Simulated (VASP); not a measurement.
Set up this calculation in VASP 6.6.1, as the native input.

* Task: single point
* Functional: PBEsol
* Potentials or basis: VASP PAW PBE potentials, release 64 (Te, Os, Sc_sv)
* Cutoff: 520 eV
* k mesh: 2 × 2 × 4
* Occupations: methfessel-paxton, width 0.15 eV
* Spin: no spin polarisation
* Dipole correction: no
* Further INCAR settings: ALGO = Normal; EDIFF = 1e-07; NBANDS = 48

The structure of Sc5Te2Os lies in POSCAR:

```
Sc5Te2Os
1.0
    7.5891310000     -0.0121760000     -0.0046980000
   -3.8051110000      6.6126740000     -0.0004020000
   -0.0023800000     -0.0016090000      3.8491980000
Te Os Sc
2 1 5
Direct
    0.3482684501      0.6725750486      0.9807459996
    0.6745567859      0.3229705004      1.0038703912
    0.9937000995      0.0194157430      0.5181396769
    0.6182431853      1.0160413137      0.4724976359
    0.4176442031      0.3938833509      0.4549148767
    0.9742176954      0.5903688084      0.5142295104
    0.2503616369      0.0028022596      0.9757776361
    0.7564365768      0.7520293243      0.9958908466
```

The input as run:

INCAR

```
SYSTEM = Sc5Te2Os
ALGO     = Normal         ! electronic algorithm
EDIFF    = 1E-7           ! SCF threshold, eV
ENCUT    = 520            ! plane-wave cutoff, eV
GGA      = PS             ! functional
ISIF     = 2              ! what is computed and relaxed
ISMEAR   = 1              ! smearing method
LASPH    = .TRUE.         ! aspherical terms in the spheres
LCHARG   = .FALSE.        ! write CHGCAR
LREAL    = .FALSE.        ! projectors in reciprocal space
LWAVE    = .FALSE.        ! write WAVECAR
NBANDS   = 48             ! bands
NELM     = 100            ! most SCF steps
PREC     = Accurate       ! precision mode
SIGMA    = 0.15           ! smearing width, eV
```

KPOINTS

```
k-points
0
G
  2 2 4
  0 0 0
```

Potentials or basis: VASP PAW PBE potentials, release 64 (Te, Os, Sc_sv).

Run with:

```bash
$ cat potpaw_PBE.64/Te/POTCAR potpaw_PBE.64/Os/POTCAR potpaw_PBE.64/Sc_sv/POTCAR > POTCAR
$ mpirun -np 1 vasp_std > vasp.out
```

Results of the run:

```yaml
Pressure: -4.8 GPa
Largest_force: 1.858 eV/Å
Band_gap_on_the_k_mesh: zero (an odd number of electrons rules out a gap without spin polarisation)
```

Caveat: the k points lie up to 0.48 Å⁻¹ apart, too coarse for converged energies and pressures of a metal; the PAW data sets were made with another functional, which shifts forces and pressure a little; spin-orbit coupling is left out, which moves the levels of the heavy elements.

Run time: 110 s on 1 thread of Intel(R) Xeon(R) 6975P-C (Granite Rapids) (shared host), peak memory 0.36 GiB.
